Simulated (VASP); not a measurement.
Set up this calculation in VASP 6.6.1, as the native input.

- Task: single point
- Functional: PBE
- Potentials or basis: VASP PAW PBE potentials, release 64 (P, Al)
- Cutoff: 500 eV
- k mesh: 8 × 8 × 8
- Occupations: fermi-dirac, width 0.05 eV
- Spin: no spin polarisation
- Dipole correction: no
- Further INCAR settings: ALGO = Normal; EDIFF = 1e-06; NBANDS = 11

The structure of AlP lies in POSCAR:

```
AlP
1.0
    0.0000000000      2.7255000000      2.7255000000
    2.7255000000      0.0000000000      2.7255000000
    2.7255000000      2.7255000000      0.0000000000
P Al
1 1
Direct
    0.7500000000      0.7500000000      0.7500000000
    0.0000000000      0.0000000000      0.0000000000
```

One way to write it, as run:

INCAR

```
ALGO = Normal ; EDIFF = 1E-6
ENCUT = 500 ; GGA = PE
GGA_COMPAT = F ; ISIF = 2
ISMEAR = -1 ; LASPH = T
LCHARG = F ; LREAL = F
LWAVE = F ; NBANDS = 11
NELM = 120 ; PREC = Accurate
SIGMA = 0.05
```

KPOINTS

```
k-points
0
Gamma
  8 8 8
```

Potentials or basis: VASP PAW PBE potentials, release 64 (P, Al).

Command:

```console
$ cat potpaw_PBE.64/P/POTCAR potpaw_PBE.64/Al/POTCAR > POTCAR
$ mpirun -np 1 vasp_std > vasp.out
```

It gave:

```json
{"Pressure": "2.6 GPa", "Band gap on the k mesh": "1.57 eV, indirect (least direct gap 3.35 eV)"}
```

Wall time 8.8 s on 1 thread of Intel(R) Xeon(R) Platinum 8375C CPU @ 2.90GHz (Ice Lake), on a shared host, peak memory 0.15 GiB.
